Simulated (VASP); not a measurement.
# Si7N (P1) in VASP: relaxation of cell and atoms with PBE

Aim: the relaxation of cell and atoms of Si7N with PBE.

All numbers are computed with VASP 6.6.1; they aren't measurements. Logs are shortened: lines on timing, memory, paths and dates and some standing lists are left out, and cuts for length are marked.

## 1. The cell of the first run

The typed cell holds 16 atoms: a = 5.953 Å, b = 7.339 Å, c = 7.278 Å, α = 120.24°, β = 88.77°, γ = 89.64°.

## 2. Relaxation of cell and atoms, PBE

INCAR

```
PREC = Accurate ; ENCUT = 600
EDIFF = 1E-7 ; ISMEAR = 0
SIGMA = 0.2 ; LREAL = Auto
LASPH = T ; NELM = 100
ALGO = Normal ; ISIF = 3
LWAVE = F ; LCHARG = F
GGA = PE ; IBRION = 2
NSW = 80 ; EDIFFG = -0.025
```

KPOINTS

```
Automatic mesh
0
Gamma
  4 3 3
```

POSCAR

```
Si7N
1.0
    0.0186740078      0.0844275182      5.9526915947
    7.3387004579      0.0018831765      0.0231019173
   -3.6677193503      6.2862562849      0.0789024929
Si N
14 2
Direct
    0.8240887680      0.3264081971      0.6667310341
   -0.0003905573      0.6616875740      0.8336189194
   -0.0050308724      0.1655269574      0.8329647903
    0.0058645950      0.1826154033      0.3405492598
    0.9064595542      0.3709141733      0.1934136107
    0.8988491333      0.8143152244      0.6289239163
    0.9037622217      0.8047426703      0.1721497239
    0.3151486814      0.6757766968      0.3338778221
    0.5039213147      0.8212486100      0.6523983550
    0.5179650430      0.3382742054      0.1585272135
    0.5006279814      0.8285215239      0.1820399589
    0.3989913961      0.1754588349      0.3591806923
    0.3955791734      0.2056006781      0.8259506101
    0.3918355451      0.6163504180      0.8097366120
    0.5063142451      0.3353966997      0.6609574670
   -0.0039862228      0.6771621334      0.3489800146
```

Potentials or basis: VASP PAW PBE potentials, release 64 (Si, N).

On the command line:

```
> cat potpaw_PBE.64/Si/POTCAR potpaw_PBE.64/N/POTCAR > POTCAR
> mpirun -np 1 vasp_std > vasp.out
```

OUTCAR:

```text
PREC = Accurate
   ENCUT = 600
   EDIFF = 1E-7
   ISMEAR = 0
   LREAL = Auto
   LASPH = T
   NELM = 100
   ISIF = 3
   GGA = PE
   IBRION = 2
   NSW = 80
   EDIFFG = -0.025

 ion  position               nearest neighbor table
   1  0.824  0.326  0.667-  15 1.89   4 2.30   3 2.32   2 2.39  13 3.09  14 3.13
   2  1.000  0.662  0.834-   7 2.20  14 2.35   6 2.35   1 2.39
   3  0.995  0.166  0.833-   1 2.32   6 2.32   5 2.32  13 2.41
   4  0.006  0.183  0.341-   5 2.22   1 2.30  12 2.35   7 2.49
   5  0.906  0.371  0.193-  16 2.02   4 2.22   3 2.32  10 2.33   8 3.14
   6  0.899  0.814  0.629-  16 1.84   3 2.32   9 2.35   2 2.35   8 3.05
   7  0.904  0.805  0.172-  16 2.02   2 2.20  11 2.40   4 2.49   8 3.08
   8  0.315  0.676  0.334-  16 1.90  11 2.22   9 2.33  10 2.44   6 3.05   7 3.08   5 3.14
   9  0.504  0.821  0.652-   8 2.33   6 2.35  14 2.39  13 2.51
  10  0.518  0.338  0.159-  13 2.25   5 2.33  12 2.41   8 2.44
  11  0.501  0.829  0.182-   8 2.22  12 2.27   7 2.40  14 2.45
  12  0.399  0.175  0.359-  15 2.02  11 2.27   4 2.35  10 2.41
  13  0.396  0.206  0.826-  15 1.98  10 2.25   3 2.41   9 2.51  14 3.08   1 3.09
  14  0.392  0.616  0.810-  15 1.89   2 2.35   9 2.39  11 2.45  13 3.08   1 3.13
  15  0.506  0.335  0.661-   1 1.89  14 1.89  13 1.98  12 2.02
  16  0.996  0.677  0.349-   6 1.84   8 1.90   7 2.02   5 2.02

  LATTYP: Found a triclinic cell.
 ALAT       =    12.6742943024
 B/A-ratio  =     0.5790253000
 C/A-ratio  =     2.0261759685
 COS(alpha) =     0.0009080282
 COS(beta)  =     0.4833950451
 COS(gamma) =     0.8682595159

  Lattice vectors:

 A1 = (  11.0064198082,  -6.2843731084,  -0.0558005756)
 A2 = (   7.3387004579,   0.0018831765,   0.0231019173)
 A3 = (   0.0121504932, -25.0643639744,   5.5908777885)

Analysis of symmetry for initial positions (statically):
=====================================================================
 Subroutine PRICEL returns:
 Original cell was already a primitive cell.

 Routine SETGRP: Setting up the symmetry group for a
 triclinic supercell.

 Subroutine GETGRP returns: Found  1 space group operations
 (whereof  1 operations were pure point group operations)
 out of a pool of  2 trial point group operations.

The static configuration has the point symmetry C_1 .

Analysis of symmetry for dynamics (positions and initial velocities):
=====================================================================
 Subroutine PRICEL returns:
 Original cell was already a primitive cell.

 Routine SETGRP: Setting up the symmetry group for a
 triclinic supercell.

 Subroutine GETGRP returns: Found  1 space group operations
 (whereof  1 operations were pure point group operations)
 out of a pool of  2 trial point group operations.

The dynamic configuration has the point symmetry C_1 .

 Subroutine INISYM returns: Found  1 space group operations
 (whereof  1 operations are pure point group operations),
 and found     1 'primitive' translations

----------------------------------------------------------------------------------------

                                     Primitive cell

  volume of cell :     274.5976

  direct lattice vectors                    reciprocal lattice vectors
     0.018674008  0.084427518  5.952691595    -0.000528322 -0.002417258  0.168027174
     7.338700458  0.001883177  0.023101917     0.136248399  0.079513716 -0.001555170
    -3.667719350  6.286256285  0.078902493    -0.000033720  0.159085837 -0.002256222

  length of vectors
     5.953319574  7.338737061  7.278420771     0.168045392  0.157760818  0.159101839

  position of ions in fractional coordinates (direct lattice)
     0.824088768  0.326408197  0.666731034
     0.999609443  0.661687574  0.833618919
     0.994969128  0.165526957  0.832964790
     0.005864595  0.182615403  0.340549260
     0.906459554  0.370914173  0.193413611
     0.898849133  0.814315224  0.628923916
[... 8 lines left out ...]
     0.506314245  0.335396700  0.660957467
     0.996013777  0.677162133  0.348980015

  ion indices of the primitive-cell ions
   primitive index   ion index
                 1           1
                 2           2
                 3           3
                 4           4
                 5           5
                 6           6
[... 8 lines left out ...]
                15          15
                16          16

----------------------------------------------------------------------------------------

 KPOINTS: Automatic mesh

Automatic generation of k-mesh.
 Grid dimensions read from file:
 generate k-points for:    4    3    3

 Generating k-lattice:

  Cartesian coordinates                     Fractional coordinates (reciprocal lattice)
    -0.000132081 -0.000604314  0.042006794     0.250000000  0.000000000  0.000000000
     0.045416133  0.026504572 -0.000518390     0.000000000  0.333333333  0.000000000
    -0.000011240  0.053028612 -0.000752074     0.000000000 -0.000000000  0.333333333

  Length of vectors
     0.042011348  0.052586939  0.053033946

  Shift w.r.t. Gamma in fractional coordinates (k-lattice)
     0.000000000  0.000000000  0.000000000

 Subroutine IBZKPT returns following result:
 ===========================================

 Found     19 irreducible k-points:

 Following reciprocal coordinates:
            Coordinates               Weight
  0.000000  0.000000  0.000000      1.000000
  0.250000  0.000000  0.000000      2.000000
  0.500000  0.000000  0.000000      1.000000
 -0.000000  0.333333 -0.000000      2.000000
  0.250000  0.333333 -0.000000      2.000000
  0.500000  0.333333 -0.000000      2.000000
[... 11 lines left out ...]
  0.500000 -0.333333  0.333333      2.000000
 -0.250000 -0.333333  0.333333      2.000000
   k-points           NKPTS =     19   k-points in BZ     NKDIM =     19   number of bands    NBANDS=     42
   number of dos      NEDOS =    301   number of ions     NIONS =     16
   total plane-waves  NPLWV = 172800
   dimension x,y,z NGX =    48 NGY =   60 NGZ =   60
   dimension x,y,z NGXF=    96 NGYF=  120 NGZF=  120
   ions per type =              14   2
   NGX,Y,Z   is equivalent  to a cutoff of  13.40, 13.59, 13.70 a.u.
   NGXF,Y,Z  is equivalent  to a cutoff of  26.81, 27.18, 27.41 a.u.
 SYSTEM =  unknown system
   PREC   = accura    normal or accurate (medium, high low for compatibility)
   ISTART =      0    job   : 0-new  1-cont  2-samecut
   ICHARG =      2    charge: 1-file 2-atom 10-const
   ISPIN  =      1    spin polarized calculation?
   LNONCOLLINEAR =      F non collinear calculations
   LSORBIT =      F    spin-orbit coupling
   LASPH  =      T    aspherical Exc in radial PAW
   ENCUT  =  600.0 eV  44.10 Ry    6.64 a.u.  11.89 14.66 14.54*2*pi/ulx,y,z
   NELM   =    100;   NELMIN=  2; NELMDL= -5     # of ELM steps
   EDIFF  = 0.1E-06   stopping-criterion for ELM
   LREAL  =      T    real-space projection
   EDIFFG = -.3E-01   stopping-criterion for IOM
   NSW    =     80    number of steps for IOM
   IBRION =      2    ionic relax: 0-MD 1-quasi-New 2-CG
   NFREE  =      1    steps in history (QN), initial steepest desc. (CG)
   ISIF   =      3    stress and relaxation
   ISYM   =      2    0-nonsym 1-usesym 2-fastsym
   POTIM  = 0.5000    time-step for ionic-motion
   TEBEG  =    0.0;   TEEND  =   0.0 temperature during run
   PSTRESS=    0.0 pullay stress
   NELECT =      66.0000    total number of electrons
   NUPDOWN=      -1.0000    fix difference up-down
   EMIN   =  10.00;   EMAX   =-10.00  energy-range for DOS
   EFERMI =   0.00;   METHOD = LEGACY
   ISMEAR =     0;   SIGMA  =   0.20  broadening in eV -4-tet -1-fermi 0-gaus
   EFERMI_NEDOS =   21; number of points for ismear=-14 and -15
   IALGO  =     38    algorithm
   IMIX   =      4    mixing-type and parameters
     AMIX     =   0.40;   BMIX     =  1.00
     AMIX_MAG =   1.60;   BMIX_MAG =  1.00
  volume/ion in A,a.u.               =      17.16       115.82
  Fermi-wavevector in a.u.,A,eV,Ry     =   1.017866  1.923488 14.096329  1.036051
  Thomas-Fermi vector in A             =   2.151291
   LORBIT       =      0    0 simple, 1 ext, 2 COOP (PROOUT), +10 PAW based schemes
   GGA     = PE    functional components
   LHFCALC =     F    Hartree Fock is set to
   AEXX    =    0.0000 exact exchange contribution
   IVDW    =     0    specifies the selected vdW correction
   LEPSILON=     F    determine dielectric tensor
   LRPA    =     F    only Hartree local field effects (RPA)
 conjugate gradient relaxation of ions
 non-spin polarized calculation
 Gauss-broadening in eV      SIGMA  =   0.20
  energy-cutoff  :      600.00
  volume of cell :      274.60
 maximum number of plane-waves:      9195
   NGX = 23   NGY = 29   NGZ = 29

--------------------------------------- Ionic step        1  -------------------------------------------

 number of electron      66.0000000 magnetization

 Free energy of the ion-electron system (eV)
  ---------------------------------------------------
  ext. energy  EPLUGINS =         0.00000000
  ---------------------------------------------------
  free energy    TOTEN  =       -90.56927477 eV

  energy without entropy =      -90.51908379  energy(sigma->0) =      -90.54417928

------------------------ aborting loop because EDIFF is reached ----------------------------------------

  FORCE on cell =-STRESS in cart. coord.  units (eV):
  Direction    XX          YY          ZZ          XY          YZ          ZX
  --------------------------------------------------------------------------------------
  -------------------------------------------------------------------------------------
  Total        0.5902214      7.3979495     -1.4137054     -2.7095900     -3.3182214     -0.7789130
  in kB        3.4437277     43.1643504     -8.2484577    -15.8094741    -19.3606178     -4.5446746
  external PRESSURE =      12.7865402 kB  Pullay stress =       0.0000000 kB
[... 131 lines left out ...]
  FREE ENERGIE OF THE ION-ELECTRON SYSTEM (eV)
  ---------------------------------------------------
  free  energy   TOTEN  =       -91.3370507731 eV

  energy  without entropy=      -91.2810612306  energy(sigma->0) =      -91.30905600

[... ionic steps 4 to 15 ...]

--------------------------------------- Ionic step       16  -------------------------------------------

 number of electron      66.0000000 magnetization

------------------------ aborting loop because EDIFF is reached ----------------------------------------

  FORCE on cell =-STRESS in cart. coord.  units (eV):
  Direction    XX          YY          ZZ          XY          YZ          ZX
  --------------------------------------------------------------------------------------
  -------------------------------------------------------------------------------------
  Total        0.0213449      0.0960376      0.1585617     -0.0449110     -0.0535748     -0.0163108
  in kB        0.1239987      0.5579116      0.9211331     -0.2609014     -0.3112322     -0.0947547
  external PRESSURE =       0.5343478 kB  Pullay stress =       0.0000000 kB
[... 85 lines left out ...]
  energy  without entropy=      -91.4259550596  energy(sigma->0) =      -91.45441327

--------------------------------------- Ionic step       18  -------------------------------------------

 number of electron      66.0000000 magnetization

 Free energy of the ion-electron system (eV)
  ---------------------------------------------------
  ext. energy  EPLUGINS =         0.00000000
  ---------------------------------------------------
  free energy    TOTEN  =       -91.48318698 eV

  energy without entropy =      -91.42635051  energy(sigma->0) =      -91.45476875

 E-fermi :   7.0065     XC(G=0):  -9.8753

 val. band max:        6.9638040315   @ k =  -0.0000   0.3333  -0.0000
 cond. band min:       7.0945240832   @ k =   0.0000   0.0000   0.0000
 fundamental gap:      0.1307200517
 Fermi energy:         7.0064889581

 k-point     1 :       0.0000    0.0000    0.0000
  band No.  band energies     occupation
      1     -10.2601      2.00000
      2     -10.1390      2.00000
      3      -4.6286      2.00000
      4      -3.4110      2.00000
      5      -3.4055      2.00000
      6      -3.2387      2.00000
[... 887 lines left out ...]
  FREE ENERGIE OF THE ION-ELECTRON SYSTEM (eV)
  ---------------------------------------------------
  free  energy   TOTEN  =       -91.4831869824 eV

  energy  without entropy=      -91.4263505090  energy(sigma->0) =      -91.45476875

 reached required accuracy - stopping structural energy minimisation
```

It took 47 min on 1 thread of AMD EPYC 9R45 (Zen 5), shared host; peak memory 0.51 GiB.

What came out:

| Quantity | Value |
| --- | --- |
| Free energy | -91.4832 eV |
| Relaxed volume | 17.25 Å³/atom |
| Relaxed cell | a = 5.921 Å, b = 7.341 Å, c = 7.334 Å, α = 119.99°, β = 89.98°, γ = 89.99° |
| Space group after relaxing (to 0.1 Å) | P6_3mc (No. 186) |
| Energy gained by relaxing | 57.1 meV/atom |
| Ionic steps | 18 |
| Pressure after relaxing | 0.0 GPa |
| Largest force after relaxing | 0.021 eV/Å |
| Band gap on the k mesh | zero (bands 33 and 34 overlap by 1.78 eV) |

Forces on the atoms (eV/Å):
```
Si  -0.006  0.013 -0.006
Si  -0.008  0.005  0.003
Si   0.001 -0.012  0.008
Si  -0.004  0.006  0.014
Si  -0.002 -0.005  0.006
Si   0.009 -0.011 -0.015
Si   0.011 -0.014 -0.003
Si  -0.014 -0.011 -0.005
Si   0.005  0.004 -0.007
Si  -0.012  0.000  0.015
Si   0.001 -0.006 -0.004
Si   0.008  0.013 -0.006
Si   0.005  0.002 -0.008
Si   0.000  0.020 -0.007
N    0.002  0.006  0.009
N    0.003 -0.010  0.005
```

The path:
```tsv
step	energy change (eV)	largest force (eV/Å)	pressure (GPa)	volume (Å³)
1	0.0000	2.4412	1.28	274.60
2	-0.7280	0.9053	-1.33	279.98
3	-0.7678	0.7778	-1.06	278.92
4	-0.8692	0.3705	0.33	275.07
5	-0.8701	0.3783	0.20	275.39
6	-0.8965	0.1681	0.15	275.53
7	-0.8971	0.1768	0.14	275.55
8	-0.9040	0.1093	-0.10	276.18
9	-0.9045	0.1201	-0.19	276.40
10	-0.9083	0.0772	0.02	275.86
11	-0.9091	0.0834	0.16	275.50
12	-0.9111	0.0576	-0.05	276.06
13	-0.9112	0.0698	-0.12	276.25
14	-0.9127	0.0356	-0.05	276.07
15	-0.9129	0.0534	-0.01	275.95
16	-0.9136	0.0284	0.05	275.80
17	-0.9136	0.0294	0.06	275.78
18	-0.9139	0.0212	-0.05	276.05
```

Final structure:
```
CELL_PARAMETERS angstrom
0.00016 0.00166 5.92082
7.34071 0.00229 0.00083
-3.66798 6.35034 0.00038
ATOMIC_POSITIONS crystal
Si 0.82207 0.33302 0.66611
Si 0.00247 0.65492 0.82793
Si 0.00215 0.17294 0.82825
Si 0.00194 0.17198 0.34395
Si 0.89911 0.37350 0.18700
Si 0.90024 0.81430 0.62868
Si 0.89976 0.81348 0.18701
Si 0.32205 0.66756 0.33389
Si 0.50284 0.82772 0.65560
Si 0.50166 0.34542 0.17231
Si 0.50247 0.82725 0.17166
Si 0.39944 0.18568 0.37150
Si 0.39970 0.18612 0.81328
Si 0.39992 0.62630 0.81264
N 0.50203 0.33256 0.66565
N 0.00214 0.66726 0.33453
```

Levels at points of the mesh, in eV from the Fermi level:
```csv
k point,band 29,band 30,band 31,band 32,band 33,band 34,band 35,band 36,band 37,band 38
"(0.00, 0.00, 0.00)",-1.15,-1.15,-0.69,-0.66,-0.51,-0.50,0.09,0.10,1.29,2.06
"(0.50, 0.00, 0.00)",-1.01,-1.01,-1.01,-1.01,-0.95,-0.95,0.92,0.92,0.93,0.93
```

The gap in the log of VASP goes by the Fermi energy; the results here count the filled bands.